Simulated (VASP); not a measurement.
A run of VASP 6.6.1 is set up as follows.

Contents of INCAR:

```
SYSTEM = MnSnF6
  PREC = Accurate
  ENCUT = 520
  EDIFF = 1E-6
  ISMEAR = 0
  SIGMA = 0.05
  LREAL = .False.
  LASPH = .True.
  NELM = 150
  ALGO = Normal
  ISIF = 2
  LWAVE = .False.
  LCHARG = .False.
  ISPIN = 2
  MAGMOM = 4.97 0 0.01 0.01 0.01 0.01 0.01 0.01
  LORBIT = 11
  LMAXMIX = 4
  LDAU = .True.
  LDAUTYPE = 2
  LDAUL = 2 -1 -1
  LDAUU = 2 0 0
  LDAUJ = 0 0 0
  LDAUPRINT = 1
  NBANDS = 48
```

File KPOINTS:

```
regular mesh
0
Gamma
  4 4 4
  0 0 0
```

POSCAR

```
MnSnF6
1.0
    2.7049981200      1.5617313900      4.7119995300
   -2.7049981200      1.5617313900      4.7119995300
    0.0000000000     -3.1234627800      4.7119995300
Mn Sn F
1 1 6
Direct
    0.5000000000      0.5000000000      0.5000000000
    0.0000000000      0.0000000000      0.0000000000
    0.4210000000      0.8090000000      0.0190000000
    0.0190000000      0.4210000000      0.8090000000
    0.8090000000      0.0190000000      0.4210000000
    0.5790000000      0.1910000000      0.9810000000
    0.9810000000      0.5790000000      0.1910000000
    0.1910000000      0.9810000000      0.5790000000
```

Potentials or basis: VASP PAW LDA potentials, release 64 (Mn_pv, Sn_d, F).

Launch:

```console
$ cat potpaw_LDA.64/Mn_pv/POTCAR potpaw_LDA.64/Sn_d/POTCAR potpaw_LDA.64/F/POTCAR > POTCAR
$ mpirun -np 1 vasp_std > vasp.out
```

Predict the net moment.

5.00 μB per cell.

Estimate the band gap on the k mesh.

2.82 eV, indirect (least direct gap 2.88 eV).

Stress tensor (GPa, compression positive):
```
-16.79   0.00   0.00
  0.00 -16.79   0.00
  0.00   0.00 -11.14
```

Caveat: spin-orbit coupling is left out, which moves the levels of the heavy elements; a cell with one magnetic atom can't hold antiferromagnetic order, which such compounds often take; forces of over 1 eV/Å act on the atoms, so gaps and moduli don't describe the material at rest. A k mesh can miss the band edges.

Cost: the LDA+U single point behind this (8 atoms in its input) took 2 min of wall time on one MPI rank of Intel Xeon 6975P-C (Granite Rapids). The host was shared with other jobs, which can slow a run.
